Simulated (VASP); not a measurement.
# CoCN (R3m) in VASP: single point with PBE

Aim: the single point of CoCN with PBE.

Everything below comes from runs of VASP 6.6.1. Logs are shortened: lines on timing, memory, paths and dates and some standing lists are left out, and cuts for length are marked.

## (1) The cell of the first run

It takes space group R3m (No. 160, trigonal). Conventional cell: a = 2.804 Å, b = 2.804 Å, c = 10.821 Å, α = 90.00°, β = 90.00°, γ = 120.00°. Within 2.6 Å of Co (site symmetry 3m) lie 3 N at 1.99 Å and 3 C at 2.00 Å. Within 1.7 Å of C (site symmetry 3m) lie 1 N at 1.27 Å. Within 1.7 Å of N (site symmetry 3m) lie 1 C at 1.27 Å.

## (2) Single point, PBE, collinear spin, ferromagnetic start

INCAR

```
  PREC = Accurate
  ENCUT = 600
  EDIFF = 1E-6
  ISMEAR = -1
  SIGMA = 0.1
  LREAL = F
  LASPH = T
  NELM = 200
  ALGO = Normal
  ISIF = 2
  LWAVE = F
  LCHARG = F
  ISPIN = 2
  MAGMOM = 1.8 0 0
  LORBIT = 11
  LMAXMIX = 4
  GGA = PE
  NBANDS = 20
  GGA_COMPAT = F
```

KPOINTS

```
regular mesh
0
Gamma
  14 14 14
```

POSCAR

```
CoCN
1.0
    1.4019880000      0.8094380000      3.6070380000
   -1.4019880000      0.8094380000      3.6070380000
    0.0000000000     -1.6188770000      3.6070380000
Co C N
1 1 1
Direct
    0.9974950000      0.9974950000      0.9974950000
    0.5551220000      0.5551220000      0.5551220000
    0.4381660000      0.4381660000      0.4381660000
```

Potentials or basis: VASP PAW PBE potentials, release 64 (Co, C, N).

On the command line:

```
cat potpaw_PBE.64/Co/POTCAR potpaw_PBE.64/C/POTCAR potpaw_PBE.64/N/POTCAR > POTCAR
mpirun -np 1 vasp_std > vasp.out
```

OUTCAR:

```text
PREC = Accurate
   ENCUT = 600
   EDIFF = 1E-6
   ISMEAR = -1
   LREAL = F
   LASPH = T
   NELM = 200
   ISIF = 2
   ISPIN = 2
   LORBIT = 11
   GGA = PE

 ion  position               nearest neighbor table
   1  0.997  0.997  0.997-   3 1.99   3 1.99   3 1.99   2 2.00   2 2.00   2 2.00
   2  0.555  0.555  0.555-   3 1.27   1 2.00   1 2.00   1 2.00
   3  0.438  0.438  0.438-   2 1.27   1 1.99   1 1.99   1 1.99

  LATTYP: Found a trigonal (rhomboedric) cell.
 ALAT       =     3.9536670777
 COS(alpha) =     0.7485112808

  Lattice vectors:

 A1 = (   1.4019880000,   0.8094380000,   3.6070380000)
 A2 = (  -1.4019880000,   0.8094380000,   3.6070380000)
 A3 = (   0.0000000000,  -1.6188770000,   3.6070380000)

Analysis of symmetry for initial positions (statically):
=====================================================================
 Subroutine PRICEL returns:
 Original cell was already a primitive cell.

 Routine SETGRP: Setting up the symmetry group for a
 trigonal (rhombohedral) supercell.

 Subroutine GETGRP returns: Found  6 space group operations
 (whereof  6 operations were pure point group operations)
 out of a pool of 12 trial point group operations.

The static configuration has the point symmetry C_3v.

Analysis of symmetry for dynamics (positions and initial velocities):
=====================================================================
 Subroutine PRICEL returns:
 Original cell was already a primitive cell.

 Routine SETGRP: Setting up the symmetry group for a
 trigonal (rhombohedral) supercell.

 Subroutine GETGRP returns: Found  6 space group operations
 (whereof  6 operations were pure point group operations)
 out of a pool of 12 trial point group operations.

The dynamic configuration has the point symmetry C_3v.

Analysis of structural, dynamic, and magnetic symmetry:
=====================================================================
 Subroutine PRICEL returns:
 Original cell was already a primitive cell.

 Routine SETGRP: Setting up the symmetry group for a
 trigonal (rhombohedral) supercell.

 Subroutine GETGRP returns: Found  6 space group operations
 (whereof  6 operations were pure point group operations)
 out of a pool of 12 trial point group operations.

The overall configuration has the point symmetry C_3v.

 Subroutine INISYM returns: Found  6 space group operations
 (whereof  6 operations are pure point group operations),
 and found     1 'primitive' translations

----------------------------------------------------------------------------------------

                                     Primitive cell

  volume of cell :      24.5601

  direct lattice vectors                    reciprocal lattice vectors
     1.401988000  0.809438000  3.607038000     0.356636433  0.205904094  0.092411946
    -1.401988000  0.809438000  3.607038000    -0.356636433  0.205904094  0.092411946
     0.000000000 -1.618877000  3.607038000     0.000000000 -0.411808188  0.092411889

  length of vectors
     3.953667078  3.953667078  3.953667396     0.422049771  0.422049771  0.422049690

  position of ions in fractional coordinates (direct lattice)
     0.997495000  0.997495000  0.997495000
     0.555122000  0.555122000  0.555122000
     0.438166000  0.438166000  0.438166000

  ion indices of the primitive-cell ions
   primitive index   ion index
                 1           1
                 2           2
                 3           3

----------------------------------------------------------------------------------------

 KPOINTS: regular mesh

Automatic generation of k-mesh.
 Grid dimensions read from file:
 generate k-points for:   14   14   14

 Generating k-lattice:

  Cartesian coordinates                     Fractional coordinates (reciprocal lattice)
     0.025474031  0.014707435  0.006600853     0.071428571 -0.000000000  0.000000000
    -0.025474031  0.014707435  0.006600853    -0.000000000  0.071428571  0.000000000
     0.000000000 -0.029414871  0.006600849    -0.000000000 -0.000000000  0.071428571

  Length of vectors
     0.030146412  0.030146412  0.030146406

  Shift w.r.t. Gamma in fractional coordinates (k-lattice)
     0.000000000  0.000000000  0.000000000

 Subroutine IBZKPT returns following result:
 ===========================================

 Found    288 irreducible k-points:

 Following reciprocal coordinates:
            Coordinates               Weight
  0.000000  0.000000  0.000000      1.000000
  0.071429  0.000000  0.000000      6.000000
  0.142857  0.000000  0.000000      6.000000
  0.214286 -0.000000  0.000000      6.000000
  0.285714 -0.000000 -0.000000      6.000000
  0.357143 -0.000000 -0.000000      6.000000
[... 16 lines left out ...]
  0.214286  0.142857  0.000000     12.000000
  0.285714  0.142857  0.000000     12.000000
 [... further k-points ...]
   k-points           NKPTS =    288   k-points in BZ     NKDIM =    288   number of bands    NBANDS=     20
   number of dos      NEDOS =    301   number of ions     NIONS =      3
   total plane-waves  NPLWV =  32768
   dimension x,y,z NGX =    32 NGY =   32 NGZ =   32
   dimension x,y,z NGXF=    64 NGYF=   64 NGZF=   64
   ions per type =               1   1   1
   NGX,Y,Z   is equivalent  to a cutoff of  13.46, 13.46, 13.46 a.u.
   NGXF,Y,Z  is equivalent  to a cutoff of  26.91, 26.91, 26.91 a.u.
 SYSTEM =  unknown system
   PREC   = accura    normal or accurate (medium, high low for compatibility)
   ISTART =      0    job   : 0-new  1-cont  2-samecut
   ICHARG =      2    charge: 1-file 2-atom 10-const
   ISPIN  =      2    spin polarized calculation?
   LNONCOLLINEAR =      F non collinear calculations
   LSORBIT =      F    spin-orbit coupling
   LASPH  =      T    aspherical Exc in radial PAW
   ENCUT  =  600.0 eV  44.10 Ry    6.64 a.u.   7.90  7.90  7.90*2*pi/ulx,y,z
   NELM   =    200;   NELMIN=  2; NELMDL= -5     # of ELM steps
   EDIFF  = 0.1E-05   stopping-criterion for ELM
   LREAL  =      F    real-space projection
   EDIFFG = 0.1E-04   stopping-criterion for IOM
   NSW    =      0    number of steps for IOM
   IBRION =     -1    ionic relax: 0-MD 1-quasi-New 2-CG
   NFREE  =      0    steps in history (QN), initial steepest desc. (CG)
   ISIF   =      2    stress and relaxation
   ISYM   =      2    0-nonsym 1-usesym 2-fastsym
   POTIM  = 0.5000    time-step for ionic-motion
   TEBEG  =    0.0;   TEEND  =   0.0 temperature during run
   PSTRESS=    0.0 pullay stress
   NELECT =      18.0000    total number of electrons
   NUPDOWN=      -1.0000    fix difference up-down
   EMIN   =  10.00;   EMAX   =-10.00  energy-range for DOS
   EFERMI =   0.00;   METHOD = LEGACY
   ISMEAR =    -1;   SIGMA  =   0.10  broadening in eV -4-tet -1-fermi 0-gaus
   EFERMI_NEDOS =   21; number of points for ismear=-14 and -15
   IALGO  =     38    algorithm
   IMIX   =      4    mixing-type and parameters
     AMIX     =   0.40;   BMIX     =  1.00
     AMIX_MAG =   1.60;   BMIX_MAG =  1.00
  volume/ion in A,a.u.               =       8.19        55.25
  Fermi-wavevector in a.u.,A,eV,Ry     =   1.476009  2.789252 29.641685  2.178602
  Thomas-Fermi vector in A             =   2.590588
   LORBIT       =     11    0 simple, 1 ext, 2 COOP (PROOUT), +10 PAW based schemes
   GGA     = PE    functional components
   LHFCALC =     F    Hartree Fock is set to
   AEXX    =    0.0000 exact exchange contribution
   IVDW    =     0    specifies the selected vdW correction
   LEPSILON=     F    determine dielectric tensor
   LRPA    =     F    only Hartree local field effects (RPA)
 spin polarized calculation
  energy-cutoff  :      600.00
  volume of cell :       24.56
 maximum number of plane-waves:       848
   NGX = 15   NGY = 15   NGZ = 15

 number of electron      18.0000002 magnetization      -0.0010751

 number of electron      18.0000002 magnetization       0.0008533

 Free energy of the ion-electron system (eV)
  ---------------------------------------------------
  ext. energy  EPLUGINS =         0.00000000
  ---------------------------------------------------
  free energy    TOTEN  =       -23.54679786 eV

  energy without entropy =      -23.50215413  energy(sigma->0) =      -23.52447599

 E-fermi :   8.2692     XC(G=0): -12.7363

 val. band max:        8.2577690123   @ k =  -0.4286   0.1429   0.1429
 cond. band min:       8.2732388642   @ k =  -0.4286   0.2143   0.2143
 fundamental gap:      0.0154698520
 Fermi energy:         8.2691561177

 spin component 1

 k-point     1 :       0.0000    0.0000    0.0000
  band No.  band energies     occupation
      1     -11.2741      1.00000
      2      -0.9822      1.00000
      3      -0.2413      1.00000
      4       4.8364      1.00000
      5       4.8364      1.00000
      6       6.0451      1.00000
[... 12 lines left out ...]
     19      28.1690      0.00000
     20      28.8194      0.00000
[... 507 lines left out ...]
 k-point    24 :       0.2857    0.1429    0.0000
  band No.  band energies     occupation
      1     -10.5410      1.00000
      2      -1.6311      1.00000
      3       0.8833      1.00000
      4       2.8591      1.00000
      5       3.9744      1.00000
      6       5.5927      1.00000
[... 12 lines left out ...]
     19      29.9648      0.00000
     20      30.8358      0.00000

 [... further k-points ...]

 spin component 2

 k-point     1 :       0.0000    0.0000    0.0000
  band No.  band energies     occupation
      1     -11.2742      1.00000
      2      -0.9821      1.00000
      3      -0.2416      1.00000
      4       4.8370      1.00000
      5       4.8370      1.00000
      6       6.0452      1.00000
[... 12 lines left out ...]
     19      28.1693      0.00000
     20      28.8191      0.00000
[... 507 lines left out ...]
 k-point    24 :       0.2857    0.1429    0.0000
  band No.  band energies     occupation
      1     -10.5411      1.00000
      2      -1.6311      1.00000
      3       0.8834      1.00000
      4       2.8592      1.00000
      5       3.9745      1.00000
      6       5.5934      1.00000
[... 12 lines left out ...]
     19      29.9647      0.00000
     20      30.8357      0.00000

 [... further k-points ...]
[... 5 lines left out ...]
  --------------------------------------------------------------------------------------
  -------------------------------------------------------------------------------------
  Total       -0.1167666     -0.1167667     -0.1432124      0.0000000      0.0000000      0.0000000
  in kB       -7.6172672     -7.6172706     -9.3424598      0.0000000      0.0000009      0.0000000
  external PRESSURE =      -8.1923325 kB  Pullay stress =       0.0000000 kB

 VOLUME and BASIS-vectors are now :
 -----------------------------------------------------------------------------
  energy-cutoff  :      600.00
  volume of cell :       24.56
      direct lattice vectors                 reciprocal lattice vectors
     1.401988000  0.809438000  3.607038000     0.356636433  0.205904094  0.092411946
    -1.401988000  0.809438000  3.607038000    -0.356636433  0.205904094  0.092411946
     0.000000000 -1.618877000  3.607038000     0.000000000 -0.411808188  0.092411889

 POSITION                                       TOTAL-FORCE (eV/Angst)
 -----------------------------------------------------------------------------------
      0.00000     -0.00000     10.79401         0.000000     -0.000000      0.017380
      0.00000     -0.00000      6.00704         0.000000     -0.000000      0.013800
      0.00000     -0.00000      4.74144         0.000000      0.000000     -0.031180
 -----------------------------------------------------------------------------------
    total drift:                                0.000000     -0.000001     -0.000005

  FREE ENERGIE OF THE ION-ELECTRON SYSTEM (eV)
  ---------------------------------------------------
  free  energy   TOTEN  =       -23.5467978588 eV

  energy  without entropy=      -23.5021541308  energy(sigma->0) =      -23.52447599

 total charge

# of ion       s       p       d       tot
------------------------------------------
    1        0.418   0.635   7.422   8.475
    2        0.894   1.601   0.000   2.495
    3        1.256   2.582   0.000   3.839
--------------------------------------------------
tot          2.568   4.819   7.422  14.809

 magnetization (x)

# of ion       s       p       d       tot
------------------------------------------
    1        0.000  -0.000   0.001   0.001
    2       -0.000  -0.000   0.000  -0.000
    3       -0.000  -0.000   0.000  -0.000
--------------------------------------------------
tot         -0.000  -0.000   0.001   0.001
```

Run time: 12 min. Hardware: 1 thread of Oxide Virtual Turin-like, shared host; peak memory 0.39 GiB.

What came out:

| Quantity | Value |
| --- | --- |
| Free energy | -23.5468 eV |
| Pressure | -0.8 GPa |
| Largest force | 0.031 eV/Å |
| Band gap on the k mesh | zero (filled and empty bands overlap) |
| Net moment | 0.00 μB per cell |
| Valence electrons inside the program's atomic spheres | Co 8.47; C 2.50; N 3.84 |

Forces in eV/Å, atoms in the order of the input:
```
Co   0.000  0.000  0.017
C    0.000  0.000  0.014
N    0.000  0.000 -0.031
```

Caveat: the moments typed at the start vanished in this run. With open d or f shells a metallic result of PBE can be an artefact of self-interaction; +U or a hybrid may open a gap.
